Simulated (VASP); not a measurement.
Mg24O23 (a cell with a defect), 47 atoms in the cell. The cell holds a defect, 47 atoms: a = 7.593 Å, b = 7.593 Å, c = 11.104 Å, α = 107.13°, β = 107.13°, γ = 97.97°. 

```yaml
Program: VASP 6.6.1
Task: single point
Functional: PBE
Potentials_or_basis: VASP PAW PBE potentials, release 64 (Mg, O)
Cutoff: 520 eV
k_mesh: 2 × 2 × 2
Occupations: gaussian, width 0.05 eV
Spin: collinear spin
Dipole_correction: no
Further_INCAR_settings: LREAL = Auto; ALGO = Normal; EDIFF = 1e-06; NBANDS = 126
```

Potentials or basis: VASP PAW PBE potentials, release 64 (Mg, O).

Run with:

```console
$ cat potpaw_PBE.64/Mg/POTCAR potpaw_PBE.64/O/POTCAR > POTCAR
$ mpirun -np 1 vasp_std > vasp.out
```

Hardware: 1 × NVIDIA H100 80GB with 1 thread of AMD EPYC 7R13 Processor (Zen 3), with other jobs on the host.

How long does it take, and how much memory?

Run time: 4.8 min on 1 × NVIDIA H100 80GB with 1 thread of AMD EPYC 7R13 Processor (Zen 3), with other jobs on the host, peak memory 2 GiB. Counts: scf iterations 17, k points 8.
